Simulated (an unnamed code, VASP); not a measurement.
Given: the input of a run of the unnamed code on Ta2N.

The input input.yaml:

```yaml
crystal:
  lattice:
    - [3.1739135059, 0.0, 0.0]
    - [-1.586956753, 2.7486897255, 0.0]
    - [0.0, 0.0, 4.9653523268]
  atoms:
    - { symbol: Ta, position: [0.3333333333, 0.6666666667, 0.254711] }
    - { symbol: Ta, position: [0.6666666667, 0.3333333333, 0.745289] }
    - { symbol: "N", position: [0.0, 0.0, 0.0] }
hamiltonian:
  xc: r2scan
  pseudopotentials: { kind: paw }
kpoints:
  mp_grid: { grid: [10, 10, 6] }
scf:
  occupations: { method: fermi_dirac, width: 0.05 }
output:
  forces: true
  stress: true
  eigenvalues: true
```

Potentials or basis: unnamed-code PAW.

Command:

```bash
$ dft run input.yaml --threads 2 --pin off --max-ram 5632MiB --backend cpu --events-out ev --progress --plain --runs-dir out
```

Problem. Set up the same calculation for VASP 6.6.1. Potentials there: VASP PAW PBE potentials, release 64 (Ta_sv_GW, N).

Solution. As run (the cutoff follows the program's own potentials):

The input POSCAR:

```
Ta2N
1.0
    3.1739135059      0.0000000000      0.0000000000
   -1.5869567530      2.7486897255      0.0000000000
    0.0000000000      0.0000000000      4.9653523268
Ta N
2 1
Direct
    0.3333333333      0.6666666667      0.2547110000
    0.6666666667      0.3333333333      0.7452890000
    0.0000000000      0.0000000000      0.0000000000
```

Contents of INCAR.step1:

```
SYSTEM = Ta2N
  ALGO = Normal
  EDIFF = 1E-5
  ENCUT = 770
  GGA = PE
  GGA_COMPAT = .FALSE.
  ISMEAR = -1
  LASPH = .TRUE.
  LCHARG = .FALSE.
  LREAL = .FALSE.
  LWAVE = .TRUE.
  NBANDS = 22
  NELM = 120
  PREC = Accurate
  SIGMA = 0.05
```

Contents of INCAR.step2:

```
SYSTEM = Ta2N
  ALGO = Normal
  EDIFF = 1E-6
  ENCUT = 770
  GGA_COMPAT = .FALSE.
  ISIF = 2
  ISMEAR = -1
  ISTART = 1
  LASPH = .TRUE.
  LCHARG = .FALSE.
  LMIXTAU = .TRUE.
  LREAL = .FALSE.
  LWAVE = .FALSE.
  METAGGA = R2SCAN
  NBANDS = 22
  NELM = 120
  PREC = Accurate
  SIGMA = 0.05
```

The input KPOINTS:

```
k-points
0
G
  10 10 6
  0 0 0
```

Potentials or basis: VASP PAW PBE potentials, release 64 (Ta_sv_GW, N).

The run is started by

```bash
$ cat potpaw_PBE.64/Ta_sv_GW/POTCAR potpaw_PBE.64/N/POTCAR > POTCAR
$ cp INCAR.step1 INCAR
$ mpirun -np 1 vasp_std > vasp.out
$ cp INCAR.step2 INCAR
$ mpirun -np 1 vasp_std > vasp.out
```

Both were run:

|  | VASP | unnamed code | unnamed code less VASP |
| --- | --- | --- | --- |
| gap on the k mesh at the Fermi level (eV) | none | none | - |
| pressure (GPa) | -19.7 | -19.5 | +0.24 |
| traceless stress, the component that is largest in VASP (GPa) | 1.49 | 1.53 | +0.035 |
| rms of the force components (eV/Å) | 0.076 | 0.091 | +0.0151 |

VASP's potentials were made for PBE, not for r2SCAN. Atom by atom the forces differ by 0.015 eV/Å (rms over components). A gap of «none» marks a metal or a gap that the smearing closes.

Spin-orbit coupling is off throughout.

Cost of the runs:

- unnamed code: 4.5 s of wall time on 2 threads of an AMD EPYC 7R13 (Zen 3), started by `dft run input.yaml --threads 2 --pin off --max-ram 5632MiB --backend cpu --events-out ev --progress --plain --runs-dir out`.

Each time is that of a single run on a host shared with other jobs, which can slow it. A time includes anything else that the run computed. The unnamed code was a development build.
